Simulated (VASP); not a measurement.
# ScAlN2 (R-3m) in VASP: a series of runs

The runs below take ScAlN2 through single point, with PBE, r2SCAN.

All numbers are computed with VASP 6.6.1; they aren't measurements. Logs are shortened: lines on timing, memory, paths and dates and some standing lists are left out, and cuts for length are marked.

### 1 The cell of the first run

The structure is trigonal, space group R-3m (No. 166). Conventional cell: a = 3.037 Å, b = 3.037 Å, c = 14.746 Å, α = 90.00°, β = 90.00°, γ = 120.00°. Within 2.9 Å of Sc (site symmetry -3m) lie 6 N at 2.20 Å. Al (site symmetry -3m) has 6 N at 2.09 Å within 2.8 Å. Within 2.8 Å of N (site symmetry 3m) lie 3 Al at 2.09 Å and 3 Sc at 2.20 Å.

### 2 Single point, PBE

Contents of INCAR:

```
SYSTEM = ScAlN2
PREC = Accurate
ENCUT = 520
EDIFF = 1E-6
ISMEAR = 0
SIGMA = 0.01
LREAL = .FALSE.
LASPH = .TRUE.
NELM = 100
ALGO = Normal
ISIF = 2
LWAVE = .FALSE.
LCHARG = .FALSE.
GGA = PE
NBANDS = 20
```

Contents of KPOINTS:

```
Automatic mesh
0
G
  6 6 6
  0 0 0
```

Contents of POSCAR:

```
ScAlN2
1.0
    1.5184655395      0.8766864880      4.9153868006
   -1.5184655395      0.8766864880      4.9153868006
    0.0000000000     -1.7533729760      4.9153868006
Sc Al N
1 1 2
Direct
    1.0000000000      0.0000000000      0.0000000000
    0.5000000000      0.5000000000      0.5000000000
    0.2433103317      0.2433103317      0.2433103317
    0.7566896683      0.7566896683      0.7566896683
```

Potentials or basis: VASP PAW PBE potentials, release 64 (Sc_sv, Al, N).

On the command line:

```console
$ cat potpaw_PBE.64/Sc_sv/POTCAR potpaw_PBE.64/Al/POTCAR potpaw_PBE.64/N/POTCAR > POTCAR
$ mpirun -np 1 vasp_std > vasp.out
```

OUTCAR:

```text
SYSTEM = ScAlN2
   PREC = Accurate
   ENCUT = 520
   EDIFF = 1E-6
   ISMEAR = 0
   LREAL = .FALSE.
   LASPH = .TRUE.
   NELM = 100
   ISIF = 2
   GGA = PE

 ion  position               nearest neighbor table
   1  0.000  0.000  0.000-   4 2.20   4 2.20   3 2.20   3 2.20   4 2.20   3 2.20   2 3.02   2 3.02
                             2 3.02   2 3.02   2 3.02   2 3.02
   2  0.500  0.500  0.500-   3 2.09   3 2.09   4 2.09   4 2.09   3 2.09   4 2.09   1 3.02   1 3.02
                             1 3.02   1 3.02   1 3.02   1 3.02
   3  0.243  0.243  0.243-   2 2.09   2 2.09   2 2.09   1 2.20   1 2.20   1 2.20
   4  0.757  0.757  0.757-   2 2.09   2 2.09   2 2.09   1 2.20   1 2.20   1 2.20

  LATTYP: Found a trigonal (rhomboedric) cell.
 ALAT       =     5.2187492939
 COS(alpha) =     0.8306804879

  Lattice vectors:

 A1 = (   1.5184655395,   0.8766864880,   4.9153868006)
 A2 = (  -1.5184655395,   0.8766864880,   4.9153868006)
 A3 = (   0.0000000000,  -1.7533729760,   4.9153868006)

Analysis of symmetry for initial positions (statically):
=====================================================================
 Subroutine PRICEL returns:
 Original cell was already a primitive cell.

 Routine SETGRP: Setting up the symmetry group for a
 trigonal (rhombohedral) supercell.

 Subroutine GETGRP returns: Found 12 space group operations
 (whereof 12 operations were pure point group operations)
 out of a pool of 12 trial point group operations.

The static configuration has the point symmetry D_3d.

Analysis of symmetry for dynamics (positions and initial velocities):
=====================================================================
 Subroutine PRICEL returns:
 Original cell was already a primitive cell.

 Routine SETGRP: Setting up the symmetry group for a
 trigonal (rhombohedral) supercell.

 Subroutine GETGRP returns: Found 12 space group operations
 (whereof 12 operations were pure point group operations)
 out of a pool of 12 trial point group operations.

The dynamic configuration has the point symmetry D_3d.

 Subroutine INISYM returns: Found 12 space group operations
 (whereof 12 operations are pure point group operations),
 and found     1 'primitive' translations

----------------------------------------------------------------------------------------

                                     Primitive cell

  volume of cell :      39.2607

  direct lattice vectors                    reciprocal lattice vectors
     1.518465539  0.876686488  4.915386801     0.329279781  0.190109770  0.067814263
    -1.518465539  0.876686488  4.915386801    -0.329279781  0.190109770  0.067814263
     0.000000000 -1.753372976  4.915386801     0.000000000 -0.380219540  0.067814263

  length of vectors
     5.218749294  5.218749294  5.218749294     0.386219721  0.386219721  0.386219721

  position of ions in fractional coordinates (direct lattice)
     0.000000000  0.000000000  0.000000000
     0.500000000  0.500000000  0.500000000
     0.243310332  0.243310332  0.243310332
     0.756689668  0.756689668  0.756689668

  ion indices of the primitive-cell ions
   primitive index   ion index
                 1           1
                 2           2
                 3           3
                 4           4

----------------------------------------------------------------------------------------

 KPOINTS: Automatic mesh

Automatic generation of k-mesh.
 Grid dimensions read from file:
 generate k-points for:    6    6    6

 Generating k-lattice:

  Cartesian coordinates                     Fractional coordinates (reciprocal lattice)
     0.054879963  0.031684962  0.011302377     0.166666667  0.000000000  0.000000000
    -0.054879963  0.031684962  0.011302377     0.000000000  0.166666667  0.000000000
     0.000000000 -0.063369923  0.011302377     0.000000000  0.000000000  0.166666667

  Length of vectors
     0.064369954  0.064369954  0.064369954

  Shift w.r.t. Gamma in fractional coordinates (k-lattice)
     0.000000000  0.000000000  0.000000000

 Subroutine IBZKPT returns following result:
 ===========================================

 Found     32 irreducible k-points:

 Following reciprocal coordinates:
            Coordinates               Weight
  0.000000  0.000000  0.000000      1.000000
  0.166667 -0.000000  0.000000      6.000000
  0.333333 -0.000000  0.000000      6.000000
  0.500000 -0.000000  0.000000      3.000000
  0.166667  0.166667  0.000000      6.000000
  0.333333  0.166667  0.000000     12.000000
[... 16 lines left out ...]
  0.500000  0.500000  0.166667      6.000000
 -0.333333  0.500000  0.166667     12.000000
 [... further k-points ...]
   k-points           NKPTS =     32   k-points in BZ     NKDIM =     32   number of bands    NBANDS=     20
   number of dos      NEDOS =    301   number of ions     NIONS =      4
   total plane-waves  NPLWV =  64000
   dimension x,y,z NGX =    40 NGY =   40 NGZ =   40
   dimension x,y,z NGXF=    80 NGYF=   80 NGZF=   80
   ions per type =               1   1   2
   NGX,Y,Z   is equivalent  to a cutoff of  12.74, 12.74, 12.74 a.u.
   NGXF,Y,Z  is equivalent  to a cutoff of  25.48, 25.48, 25.48 a.u.
 SYSTEM =  ScAlN2
   PREC   = accura    normal or accurate (medium, high low for compatibility)
   ISTART =      0    job   : 0-new  1-cont  2-samecut
   ICHARG =      2    charge: 1-file 2-atom 10-const
   ISPIN  =      1    spin polarized calculation?
   LNONCOLLINEAR =      F non collinear calculations
   LSORBIT =      F    spin-orbit coupling
   LASPH  =      T    aspherical Exc in radial PAW
   ENCUT  =  520.0 eV  38.22 Ry    6.18 a.u.   9.70  9.70  9.70*2*pi/ulx,y,z
   NELM   =    100;   NELMIN=  2; NELMDL= -5     # of ELM steps
   EDIFF  = 0.1E-05   stopping-criterion for ELM
   LREAL  =      F    real-space projection
   EDIFFG = 0.1E-04   stopping-criterion for IOM
   NSW    =      0    number of steps for IOM
   IBRION =     -1    ionic relax: 0-MD 1-quasi-New 2-CG
   NFREE  =      0    steps in history (QN), initial steepest desc. (CG)
   ISIF   =      2    stress and relaxation
   ISYM   =      2    0-nonsym 1-usesym 2-fastsym
   POTIM  = 0.5000    time-step for ionic-motion
   TEBEG  =    0.0;   TEEND  =   0.0 temperature during run
   PSTRESS=    0.0 pullay stress
   NELECT =      24.0000    total number of electrons
   NUPDOWN=      -1.0000    fix difference up-down
   EMIN   =  10.00;   EMAX   =-10.00  energy-range for DOS
   EFERMI =   0.00;   METHOD = LEGACY
   ISMEAR =     0;   SIGMA  =   0.01  broadening in eV -4-tet -1-fermi 0-gaus
   EFERMI_NEDOS =   21; number of points for ismear=-14 and -15
   IALGO  =     38    algorithm
   IMIX   =      4    mixing-type and parameters
     AMIX     =   0.40;   BMIX     =  1.00
     AMIX_MAG =   1.60;   BMIX_MAG =  1.00
  volume/ion in A,a.u.               =       9.82        66.24
  Fermi-wavevector in a.u.,A,eV,Ry     =   1.389395  2.625577 26.264951  1.930419
  Thomas-Fermi vector in A             =   2.513430
   LORBIT       =      0    0 simple, 1 ext, 2 COOP (PROOUT), +10 PAW based schemes
   GGA     = PE    functional components
   LHFCALC =     F    Hartree Fock is set to
   AEXX    =    0.0000 exact exchange contribution
   IVDW    =     0    specifies the selected vdW correction
   LEPSILON=     F    determine dielectric tensor
   LRPA    =     F    only Hartree local field effects (RPA)
 non-spin polarized calculation
 Gauss-broadening in eV      SIGMA  =   0.01
  energy-cutoff  :      520.00
  volume of cell :       39.26
 maximum number of plane-waves:      1075
   NGX = 19   NGY = 19   NGZ = 19

 number of electron      23.9999999 magnetization

 Free energy of the ion-electron system (eV)
  ---------------------------------------------------
  ext. energy  EPLUGINS =         0.00000000
  ---------------------------------------------------
  free energy    TOTEN  =       -32.57609161 eV

  energy without entropy =      -32.57609161  energy(sigma->0) =      -32.57609161

 E-fermi :   7.8086     XC(G=0): -12.1024

 val. band max:        7.7025137021   @ k =   0.0000   0.0000   0.0000
 cond. band min:       8.4374723118   @ k =   0.5000   0.5000   0.0000
 fundamental gap:      0.7349586096
 Fermi energy:         7.8086162648

 k-point     1 :       0.0000    0.0000    0.0000
  band No.  band energies     occupation
      1     -40.6561      2.00000
      2     -19.4880      2.00000
      3     -19.0027      2.00000
      4     -19.0027      2.00000
      5      -8.2331      2.00000
      6      -5.3079      2.00000
[... 12 lines left out ...]
     19      13.4744      0.00000
     20      18.9884      0.00000

 k-point     2 :       0.1667   -0.0000    0.0000
  band No.  band energies     occupation
      1     -40.6291      2.00000
      2     -19.4383      2.00000
      3     -19.1999      2.00000
      4     -19.0422      2.00000
      5      -7.7761      2.00000
      6      -5.3240      2.00000
[... 12 lines left out ...]
     19      15.3857      0.00000
     20      17.8865      0.00000

 k-point     3 :       0.3333   -0.0000    0.0000
  band No.  band energies     occupation
      1     -40.5747      2.00000
      2     -19.5755      2.00000
      3     -19.3350      2.00000
      4     -19.1201      2.00000
      5      -6.7455      2.00000
      6      -5.2599      2.00000
[... 12 lines left out ...]
     19      16.9210      0.00000
     20      17.7811      0.00000

 k-point     4 :       0.5000   -0.0000    0.0000
  band No.  band energies     occupation
      1     -40.5473      2.00000
      2     -19.7534      2.00000
      3     -19.2833      2.00000
      4     -19.1585      2.00000
      5      -6.1817      2.00000
      6      -5.1026      2.00000
[... 429 lines left out ...]
 k-point    23 :       0.5000    0.5000    0.1667
  band No.  band energies     occupation
      1     -40.5747      2.00000
      2     -19.5750      2.00000
      3     -19.3404      2.00000
      4     -19.1203      2.00000
      5      -6.4826      2.00000
      6      -5.5343      2.00000
[... 12 lines left out ...]
     19      15.6645      0.00000
     20      18.8865      0.00000

 k-point    24 :      -0.3333    0.5000    0.1667
  band No.  band energies     occupation
      1     -40.5473      2.00000
      2     -19.6558      2.00000
      3     -19.2907      2.00000
      4     -19.2603      2.00000
      5      -6.0013      2.00000
      6      -5.2750      2.00000
[... 12 lines left out ...]
     19      16.6292      0.00000
     20      18.7401      0.00000

 [... further k-points ...]

------------------------ aborting loop because EDIFF is reached ----------------------------------------

  FORCE on cell =-STRESS in cart. coord.  units (eV):
  Direction    XX          YY          ZZ          XY          YZ          ZX
  --------------------------------------------------------------------------------------
  -------------------------------------------------------------------------------------
  Total        1.1091123      1.1091123      0.9224897      0.0000000     -0.0000000      0.0000000
  in kB       45.2613919     45.2613919     37.6455741      0.0000000     -0.0000000      0.0000000
  external PRESSURE =      42.7227860 kB  Pullay stress =       0.0000000 kB

 VOLUME and BASIS-vectors are now :
 -----------------------------------------------------------------------------
  energy-cutoff  :      520.00
  volume of cell :       39.26
      direct lattice vectors                 reciprocal lattice vectors
     1.518465539  0.876686488  4.915386801     0.329279781  0.190109770  0.067814263
    -1.518465539  0.876686488  4.915386801    -0.329279781  0.190109770  0.067814263
     0.000000000 -1.753372976  4.915386801     0.000000000 -0.380219540  0.067814263

 POSITION                                       TOTAL-FORCE (eV/Angst)
 -----------------------------------------------------------------------------------
      0.00000      0.00000      0.00000         0.000000      0.000000      0.000000
      0.00000      0.00000      7.37308        -0.000000      0.000000      0.000000
      0.00000      0.00000      3.58789         0.000000     -0.000000     -0.025756
      0.00000      0.00000     11.15827         0.000000      0.000000      0.025756
 -----------------------------------------------------------------------------------
    total drift:                                0.000000      0.000000      0.000000

  FREE ENERGIE OF THE ION-ELECTRON SYSTEM (eV)
  ---------------------------------------------------
  free  energy   TOTEN  =       -32.5760916082 eV

  energy  without entropy=      -32.5760916082  energy(sigma->0) =      -32.57609161
```

Run time: 1.7 min. Hardware: 1 thread of Intel Xeon 8259CL, shared host; peak memory 0.25 GiB.

Results:

| Property | Result |
| --- | --- |
| Free energy | -32.5761 eV |
| Pressure | 4.3 GPa |
| Largest force | 0.026 eV/Å |
| Band gap on the k mesh | 0.73 eV, indirect (least direct gap 2.58 eV) |

Forces in eV/Å, atoms in the order of the input:
```
Sc   0.000  0.000  0.000
Al   0.000  0.000  0.000
N    0.000  0.000 -0.026
N    0.000  0.000  0.026
```

Stress tensor (GPa, compression positive):
```
4.53 0.00 0.00
0.00 4.53 0.00
0.00 0.00 3.76
```

Levels at points of the mesh, in eV from the valence-band top:
```
           k point  band 8  band 9  band 10  band 11  band 12  band 13  band 14  band 15  band 16  band 17
(0.00, 0.00, 0.00)   -2.33   -2.33    -0.35    -0.35     0.00     3.04     3.22     3.22     5.06     5.54
(0.50, 0.00, 0.00)   -5.74   -4.01    -3.17    -1.81    -1.09     2.09     5.29     5.47     5.82     6.56
(0.50, 0.50, 0.00)   -5.17   -2.27    -2.27    -2.24    -1.84     0.74     4.90     5.29     6.55     6.60
(0.50, 0.50, 0.50)   -3.20   -1.95    -1.95    -0.93    -0.93     2.98     3.38     3.38     5.46     5.46
```

### 3 Single point, r2SCAN

POSCAR is that of step 2.

Contents of INCAR.step1:

```
PREC = Accurate
ENCUT = 520
ISMEAR = 0
SIGMA = 0.01
LREAL = False
LASPH = True
NELM = 100
NBANDS = 20
GGA = PE
ALGO = Normal
EDIFF = 1E-4
LWAVE = True
LCHARG = False
```

Contents of INCAR.step2:

```
PREC = Accurate
ENCUT = 520
EDIFF = 1E-7
ISMEAR = 0
SIGMA = 0.01
LREAL = False
LASPH = True
NELM = 100
ALGO = Normal
ISIF = 2
LWAVE = False
LCHARG = True
METAGGA = R2SCAN
LMIXTAU = True
LELF = True
LVHAR = True
NBANDS = 20
ISTART = 1
```

Contents of KPOINTS:

```
Automatic mesh
0
Gamma
  6 6 6
```

Potentials or basis: VASP PAW PBE potentials, release 64 (Sc_sv, Al, N).

On the command line:

```console
$ cat potpaw_PBE.64/Sc_sv/POTCAR potpaw_PBE.64/Al/POTCAR potpaw_PBE.64/N/POTCAR > POTCAR
$ cp INCAR.step1 INCAR
$ mpirun -np 1 vasp_std > vasp.out
$ cp INCAR.step2 INCAR
$ mpirun -np 1 vasp_std > vasp.out
```

OUTCAR:

```text
PREC = Accurate
   ENCUT = 520
   EDIFF = 1E-7
   ISMEAR = 0
   LREAL = False
   LASPH = True
   NELM = 100
   ISIF = 2
   METAGGA = R2SCAN
   ISTART = 1

 ion  position               nearest neighbor table
   1  0.000  0.000  0.000-   4 2.20   4 2.20   3 2.20   3 2.20   4 2.20   3 2.20   2 3.02   2 3.02
                             2 3.02   2 3.02   2 3.02   2 3.02
   2  0.500  0.500  0.500-   3 2.09   3 2.09   4 2.09   4 2.09   3 2.09   4 2.09   1 3.02   1 3.02
                             1 3.02   1 3.02   1 3.02   1 3.02
   3  0.243  0.243  0.243-   2 2.09   2 2.09   2 2.09   1 2.20   1 2.20   1 2.20
   4  0.757  0.757  0.757-   2 2.09   2 2.09   2 2.09   1 2.20   1 2.20   1 2.20

  LATTYP: Found a trigonal (rhomboedric) cell.
 ALAT       =     5.2187492939
 COS(alpha) =     0.8306804879

  Lattice vectors:

 A1 = (   1.5184655395,   0.8766864880,   4.9153868006)
 A2 = (  -1.5184655395,   0.8766864880,   4.9153868006)
 A3 = (   0.0000000000,  -1.7533729760,   4.9153868006)

Analysis of symmetry for initial positions (statically):
=====================================================================
 Subroutine PRICEL returns:
 Original cell was already a primitive cell.

[... 174 lines left out ...]

 val. band max:        7.5461951438   @ k =   0.0000   0.0000   0.0000
 cond. band min:       8.7186009245   @ k =   0.5000   0.5000   0.0000
 fundamental gap:      1.1724057807
 Fermi energy:         7.7991226557

 k-point     1 :       0.0000    0.0000    0.0000
  band No.  band energies     occupation
      1     -42.7285      2.00000
      2     -20.6051      2.00000
      3     -20.1134      2.00000
      4     -20.1134      2.00000
      5      -9.2033      2.00000
      6      -6.2950      2.00000
[... 541 lines left out ...]
     19      17.2555      0.00000
     20      19.4731      0.00000

 [... further k-points ...]

------------------------ aborting loop because EDIFF is reached ----------------------------------------

  FORCE on cell =-STRESS in cart. coord.  units (eV):
  Direction    XX          YY          ZZ          XY          YZ          ZX
  --------------------------------------------------------------------------------------
  -------------------------------------------------------------------------------------
  Total        0.2212004      0.2212004      0.2472243      0.0000000      0.0000000      0.0000000
  in kB        9.0268919      9.0268919     10.0888916      0.0000000      0.0000000      0.0000000
  external PRESSURE =       9.3808918 kB  Pullay stress =       0.0000000 kB

 VOLUME and BASIS-vectors are now :
 -----------------------------------------------------------------------------
  energy-cutoff  :      520.00
  volume of cell :       39.26
      direct lattice vectors                 reciprocal lattice vectors
     1.518465539  0.876686488  4.915386801     0.329279781  0.190109770  0.067814263
    -1.518465539  0.876686488  4.915386801    -0.329279781  0.190109770  0.067814263
     0.000000000 -1.753372976  4.915386801     0.000000000 -0.380219540  0.067814263

 POSITION                                       TOTAL-FORCE (eV/Angst)
 -----------------------------------------------------------------------------------
      0.00000      0.00000      0.00000         0.000000      0.000000      0.000000
      0.00000      0.00000      7.37308        -0.000000      0.000000      0.000000
      0.00000      0.00000      3.58789        -0.000000      0.000000     -0.125492
      0.00000      0.00000     11.15827        -0.000000     -0.000000      0.125492
 -----------------------------------------------------------------------------------
    total drift:                                0.000000      0.000000      0.000000

  FREE ENERGIE OF THE ION-ELECTRON SYSTEM (eV)
  ---------------------------------------------------
  free  energy   TOTEN  =       -43.3715952938 eV

  energy  without entropy=      -43.3715952938  energy(sigma->0) =      -43.37159529
```

It took 6.9 min on 1 thread of Intel Xeon 8259CL, shared host; peak memory 0.27 GiB.

Results:

```
Free energy            : -43.3716 eV
Pressure               : 0.9 GPa
Largest force          : 0.125 eV/Å
Band gap on the k mesh : 1.17 eV, indirect (least direct gap 3.07 eV)
```

Forces on the atoms (eV/Å):
```
Sc   0.000  0.000  0.000
Al   0.000  0.000  0.000
N    0.000  0.000 -0.125
N    0.000  0.000  0.125
```

Caveat: the PAW data sets were made with another functional, which shifts forces and pressure a little. A k mesh can miss the band edges.
